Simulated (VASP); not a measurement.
# Si3Ge2 (Pn-3m) in VASP: single point with PBE

Aim: the single point of Si3Ge2 with PBE.

Program: VASP 6.6.1. These are calculated values, not measurements. Logs are shortened: lines on timing, memory, paths and dates and some standing lists are left out, and cuts for length are marked.

## (1) The cell of the first run

The structure is cubic, space group Pn-3m (No. 224). The conventional cell has a = 5.944 Å, b = 5.944 Å, c = 5.944 Å, α = 90.00°, β = 90.00°, γ = 90.00°. Si (site symmetry -42m) has 4 Ge at 2.57 Å and 4 Si at 2.97 Å within 3.4 Å. Within 3.4 Å of Ge (site symmetry -3m) lie 6 Si at 2.57 Å.

The cell was generated, and may not be a known phase.

## (2) Single point, PBE

INCAR

```
SYSTEM = Si3Ge2
ALGO     = Normal         ! electronic algorithm
EDIFF    = 1E-6           ! SCF threshold, eV
ENCUT    = 500            ! plane-wave cutoff, eV
GGA      = PE             ! functional
GGA_COMPAT= .FALSE.      
ISIF     = 2              ! what is computed and relaxed
ISMEAR   = 0              ! smearing method
LASPH    = .TRUE.         ! aspherical terms in the spheres
LCHARG   = .FALSE.        ! write CHGCAR
LREAL    = .FALSE.        ! projectors in reciprocal space
LWAVE    = .FALSE.        ! write WAVECAR
NBANDS   = 51             ! bands
NELM     = 120            ! most SCF steps
PREC     = Accurate       ! precision mode
SIGMA    = 0.2            ! smearing width, eV
```

KPOINTS

```
k-points
0
G
  3 3 3
  0 0 0
```

POSCAR

```
Si3Ge2
1.0
    5.9438055299      0.0000000000      0.0000000000
    0.0000000000      5.9438055299      0.0000000000
    0.0000000000      0.0000000000      5.9438055299
Si Ge
6 4
Direct
    0.0000000000      0.5000000000      0.5000000000
    0.0000000000      0.5000000000      0.0000000000
    0.5000000000      0.0000000000      0.5000000000
    0.0000000000      0.0000000000      0.5000000000
    0.5000000000      0.0000000000      0.0000000000
    0.5000000000      0.5000000000      0.0000000000
    0.2500000000      0.2500000000      0.2500000000
    0.2500000000      0.7500000000      0.7500000000
    0.7500000000      0.7500000000      0.2500000000
    0.7500000000      0.2500000000      0.7500000000
```

Potentials or basis: VASP PAW PBE potentials, release 64 (Si, Ge_d).

Started as:

```sh
cat potpaw_PBE.64/Si/POTCAR potpaw_PBE.64/Ge_d/POTCAR > POTCAR
mpirun -np 1 vasp_std > vasp.out
```

OUTCAR:

```text
SYSTEM = Si3Ge2
   EDIFF = 1E-6
   ENCUT = 500
   GGA = PE
   ISIF = 2
   ISMEAR = 0
   LASPH = .TRUE.
   LREAL = .FALSE.
   NELM = 120
   PREC = Accurate

 ion  position               nearest neighbor table
   1  0.000  0.500  0.500-   7 2.57   8 2.57   9 2.57  10 2.57   2 2.97   4 2.97   2 2.97   4 2.97

   2  0.000  0.500  0.000-   7 2.57   8 2.57   9 2.57  10 2.57   1 2.97   6 2.97   1 2.97   6 2.97

   3  0.500  0.000  0.500-   7 2.57   8 2.57   9 2.57  10 2.57   4 2.97   5 2.97   5 2.97   4 2.97

   4  0.000  0.000  0.500-   7 2.57   8 2.57   9 2.57  10 2.57   1 2.97   3 2.97   1 2.97   3 2.97

   5  0.500  0.000  0.000-   7 2.57   8 2.57   9 2.57  10 2.57   3 2.97   6 2.97   3 2.97   6 2.97

   6  0.500  0.500  0.000-   7 2.57   8 2.57   9 2.57  10 2.57   2 2.97   5 2.97   5 2.97   2 2.97

   7  0.250  0.250  0.250-   1 2.57   2 2.57   3 2.57   4 2.57   5 2.57   6 2.57
   8  0.250  0.750  0.750-   1 2.57   2 2.57   3 2.57   4 2.57   5 2.57   6 2.57
   9  0.750  0.750  0.250-   1 2.57   2 2.57   3 2.57   4 2.57   5 2.57   6 2.57
  10  0.750  0.250  0.750-   1 2.57   2 2.57   3 2.57   4 2.57   5 2.57   6 2.57

  LATTYP: Found a simple cubic cell.
 ALAT       =     5.9438055299

  Lattice vectors:

 A1 = (   5.9438055299,   0.0000000000,   0.0000000000)
 A2 = (   0.0000000000,   5.9438055299,   0.0000000000)
 A3 = (   0.0000000000,   0.0000000000,   5.9438055299)

Analysis of symmetry for initial positions (statically):
=====================================================================
 Subroutine PRICEL returns:
 Original cell was already a primitive cell.

 Routine SETGRP: Setting up the symmetry group for a
 simple cubic supercell.

 Subroutine GETGRP returns: Found 48 space group operations
 (whereof 24 operations were pure point group operations)
 out of a pool of 48 trial point group operations.

The static configuration has the point symmetry T_d .
 The point group associated with its full space group is O_h .

Analysis of symmetry for dynamics (positions and initial velocities):
=====================================================================
 Subroutine PRICEL returns:
 Original cell was already a primitive cell.

 Routine SETGRP: Setting up the symmetry group for a
 simple cubic supercell.

 Subroutine GETGRP returns: Found 48 space group operations
 (whereof 24 operations were pure point group operations)
 out of a pool of 48 trial point group operations.

The dynamic configuration has the point symmetry T_d .
 The point group associated with its full space group is O_h .

 Subroutine INISYM returns: Found 48 space group operations
 (whereof 24 operations are pure point group operations),
 and found     1 'primitive' translations

----------------------------------------------------------------------------------------

                                     Primitive cell

  volume of cell :     209.9877

  direct lattice vectors                    reciprocal lattice vectors
     5.943805530  0.000000000  0.000000000     0.168242382  0.000000000  0.000000000
     0.000000000  5.943805530  0.000000000     0.000000000  0.168242382  0.000000000
     0.000000000  0.000000000  5.943805530     0.000000000  0.000000000  0.168242382

  length of vectors
     5.943805530  5.943805530  5.943805530     0.168242382  0.168242382  0.168242382

  position of ions in fractional coordinates (direct lattice)
     0.000000000  0.500000000  0.500000000
     0.000000000  0.500000000  0.000000000
     0.500000000  0.000000000  0.500000000
     0.000000000  0.000000000  0.500000000
     0.500000000  0.000000000  0.000000000
     0.500000000  0.500000000  0.000000000
     0.250000000  0.250000000  0.250000000
     0.250000000  0.750000000  0.750000000
     0.750000000  0.750000000  0.250000000
     0.750000000  0.250000000  0.750000000

  ion indices of the primitive-cell ions
   primitive index   ion index
                 1           1
                 2           2
                 3           3
                 4           4
                 5           5
                 6           6
                 7           7
                 8           8
                 9           9
                10          10

----------------------------------------------------------------------------------------

 KPOINTS: k-points

Automatic generation of k-mesh.
 Grid dimensions read from file:
 generate k-points for:    3    3    3

 Generating k-lattice:

  Cartesian coordinates                     Fractional coordinates (reciprocal lattice)
     0.056080794  0.000000000  0.000000000     0.333333333  0.000000000  0.000000000
     0.000000000  0.056080794  0.000000000     0.000000000  0.333333333  0.000000000
     0.000000000  0.000000000  0.056080794     0.000000000  0.000000000  0.333333333

  Length of vectors
     0.056080794  0.056080794  0.056080794

  Shift w.r.t. Gamma in fractional coordinates (k-lattice)
     0.000000000  0.000000000  0.000000000

 Subroutine IBZKPT returns following result:
 ===========================================

 Found      4 irreducible k-points:

 Following reciprocal coordinates:
            Coordinates               Weight
  0.000000  0.000000  0.000000      1.000000
  0.333333  0.000000  0.000000      6.000000
  0.333333  0.333333  0.000000     12.000000
  0.333333  0.333333  0.333333      8.000000
   k-points           NKPTS =      4   k-points in BZ     NKDIM =      4   number of bands    NBANDS=     51
   number of dos      NEDOS =    301   number of ions     NIONS =     10
   total plane-waves  NPLWV = 110592
   dimension x,y,z NGX =    48 NGY =   48 NGZ =   48
   dimension x,y,z NGXF=    96 NGYF=   96 NGZF=   96
   ions per type =               6   4
   NGX,Y,Z   is equivalent  to a cutoff of  13.43, 13.43, 13.43 a.u.
   NGXF,Y,Z  is equivalent  to a cutoff of  26.85, 26.85, 26.85 a.u.
 SYSTEM =  Si3Ge2
   PREC   = accura    normal or accurate (medium, high low for compatibility)
   ISTART =      0    job   : 0-new  1-cont  2-samecut
   ICHARG =      2    charge: 1-file 2-atom 10-const
   ISPIN  =      1    spin polarized calculation?
   LNONCOLLINEAR =      F non collinear calculations
   LSORBIT =      F    spin-orbit coupling
   LASPH  =      T    aspherical Exc in radial PAW
   ENCUT  =  500.0 eV  36.75 Ry    6.06 a.u.  10.84 10.84 10.84*2*pi/ulx,y,z
   NELM   =    120;   NELMIN=  2; NELMDL= -5     # of ELM steps
   EDIFF  = 0.1E-05   stopping-criterion for ELM
   LREAL  =      F    real-space projection
   EDIFFG = 0.1E-04   stopping-criterion for IOM
   NSW    =      0    number of steps for IOM
   IBRION =     -1    ionic relax: 0-MD 1-quasi-New 2-CG
   NFREE  =      0    steps in history (QN), initial steepest desc. (CG)
   ISIF   =      2    stress and relaxation
   ISYM   =      2    0-nonsym 1-usesym 2-fastsym
   POTIM  = 0.5000    time-step for ionic-motion
   TEBEG  =    0.0;   TEEND  =   0.0 temperature during run
   PSTRESS=    0.0 pullay stress
   NELECT =      80.0000    total number of electrons
   NUPDOWN=      -1.0000    fix difference up-down
   EMIN   =  10.00;   EMAX   =-10.00  energy-range for DOS
   EFERMI =   0.00;   METHOD = LEGACY
   ISMEAR =     0;   SIGMA  =   0.20  broadening in eV -4-tet -1-fermi 0-gaus
   EFERMI_NEDOS =   21; number of points for ismear=-14 and -15
   IALGO  =     38    algorithm
   IMIX   =      4    mixing-type and parameters
     AMIX     =   0.40;   BMIX     =  1.00
     AMIX_MAG =   1.60;   BMIX_MAG =  1.00
  volume/ion in A,a.u.               =      21.00       141.71
  Fermi-wavevector in a.u.,A,eV,Ry     =   1.186789  2.242706 19.163377  1.408468
  Thomas-Fermi vector in A             =   2.322954
   LORBIT       =      0    0 simple, 1 ext, 2 COOP (PROOUT), +10 PAW based schemes
   GGA     = PE    functional components
   LHFCALC =     F    Hartree Fock is set to
   AEXX    =    0.0000 exact exchange contribution
   IVDW    =     0    specifies the selected vdW correction
   LEPSILON=     F    determine dielectric tensor
   LRPA    =     F    only Hartree local field effects (RPA)
 non-spin polarized calculation
 Gauss-broadening in eV      SIGMA  =   0.20
  energy-cutoff  :      500.00
  volume of cell :      209.99
 maximum number of plane-waves:      5377
 NGX is ok and might be reduce to    48

 number of electron      79.9999979 magnetization

 Free energy of the ion-electron system (eV)
  ---------------------------------------------------
  ext. energy  EPLUGINS =         0.00000000
  ---------------------------------------------------
  free energy    TOTEN  =       -44.25185208 eV

  energy without entropy =      -44.08077978  energy(sigma->0) =      -44.16631593

 E-fermi :   5.7464     XC(G=0):  -9.7685

 val. band max:        5.7252302173   @ k =   0.3333   0.3333   0.3333
 cond. band min:       5.7539429074   @ k =   0.3333   0.3333   0.0000
 fundamental gap:      0.0287126900
 Fermi energy:         5.7463667583

 k-point     1 :       0.0000    0.0000    0.0000
  band No.  band energies     occupation
      1     -18.9303      2.00000
      2     -18.9303      2.00000
      3     -18.9241      2.00000
      4     -18.9241      2.00000
      5     -18.9241      2.00000
      6     -18.9190      2.00000
[... 43 lines left out ...]
     50      10.4987      0.00000
     51      10.5489      0.00000

 k-point     2 :       0.3333    0.0000    0.0000
  band No.  band energies     occupation
      1     -18.9287      2.00000
      2     -18.9275      2.00000
      3     -18.9255      2.00000
      4     -18.9231      2.00000
      5     -18.9231      2.00000
      6     -18.9218      2.00000
[... 43 lines left out ...]
     50       9.4097      0.00000
     51      10.2842      0.00000

 k-point     3 :       0.3333    0.3333    0.0000
  band No.  band energies     occupation
      1     -18.9269      2.00000
      2     -18.9263      2.00000
      3     -18.9248      2.00000
      4     -18.9241      2.00000
      5     -18.9229      2.00000
      6     -18.9218      2.00000
[... 43 lines left out ...]
     50       9.3746      0.00000
     51       9.8752      0.00000

 k-point     4 :       0.3333    0.3333    0.3333
  band No.  band energies     occupation
      1     -18.9258      2.00000
      2     -18.9258      2.00000
      3     -18.9250      2.00000
      4     -18.9240      2.00000
      5     -18.9240      2.00000
      6     -18.9230      2.00000
[... 43 lines left out ...]
     50       9.3907      0.00000
     51       9.8068      0.00000

------------------------ aborting loop because EDIFF is reached ----------------------------------------

  FORCE on cell =-STRESS in cart. coord.  units (eV):
  Direction    XX          YY          ZZ          XY          YZ          ZX
  --------------------------------------------------------------------------------------
  -------------------------------------------------------------------------------------
  Total        0.8849848      0.8849848      0.8849848     -0.0000000     -0.0000000      0.0000000
  in kB        6.7523135      6.7523135      6.7523135     -0.0000000     -0.0000000      0.0000000
  external PRESSURE =       6.7523135 kB  Pullay stress =       0.0000000 kB

 VOLUME and BASIS-vectors are now :
 -----------------------------------------------------------------------------
  energy-cutoff  :      500.00
  volume of cell :      209.99
      direct lattice vectors                 reciprocal lattice vectors
     5.943805530  0.000000000  0.000000000     0.168242382  0.000000000  0.000000000
     0.000000000  5.943805530  0.000000000     0.000000000  0.168242382  0.000000000
     0.000000000  0.000000000  5.943805530     0.000000000  0.000000000  0.168242382

 POSITION                                       TOTAL-FORCE (eV/Angst)
 -----------------------------------------------------------------------------------
      0.00000      2.97190      2.97190         0.000000      0.000000     -0.000000
      0.00000      2.97190      0.00000         0.000000      0.000000     -0.000000
      2.97190      0.00000      2.97190         0.000000      0.000000     -0.000000
      0.00000      0.00000      2.97190         0.000000      0.000000     -0.000000
      2.97190      0.00000      0.00000         0.000000      0.000000     -0.000000
      2.97190      2.97190      0.00000         0.000000      0.000000     -0.000000
      1.48595      1.48595      1.48595         0.000000     -0.000000      0.000000
      1.48595      4.45785      4.45785        -0.000000      0.000000     -0.000000
      4.45785      4.45785      1.48595         0.000000     -0.000000     -0.000000
      4.45785      1.48595      4.45785        -0.000000      0.000000      0.000000
 -----------------------------------------------------------------------------------
    total drift:                                0.000000     -0.000000      0.000000

  FREE ENERGIE OF THE ION-ELECTRON SYSTEM (eV)
  ---------------------------------------------------
  free  energy   TOTEN  =       -44.2518520759 eV

  energy  without entropy=      -44.0807797842  energy(sigma->0) =      -44.16631593
```

Wall time 37 s (1 thread of Intel Xeon (Emerald Rapids), shared host); peak memory 0.31 GiB.

Results:

```
Free energy            : -44.2519 eV
Pressure               : 0.7 GPa
Band gap on the k mesh : zero (bands 40 and 41 overlap by 0.30 eV)
```

Caveat: semilocal functionals underestimate gaps, and a narrow one can read as zero.

The gap in the log of VASP goes by the Fermi energy; the results here count the filled bands.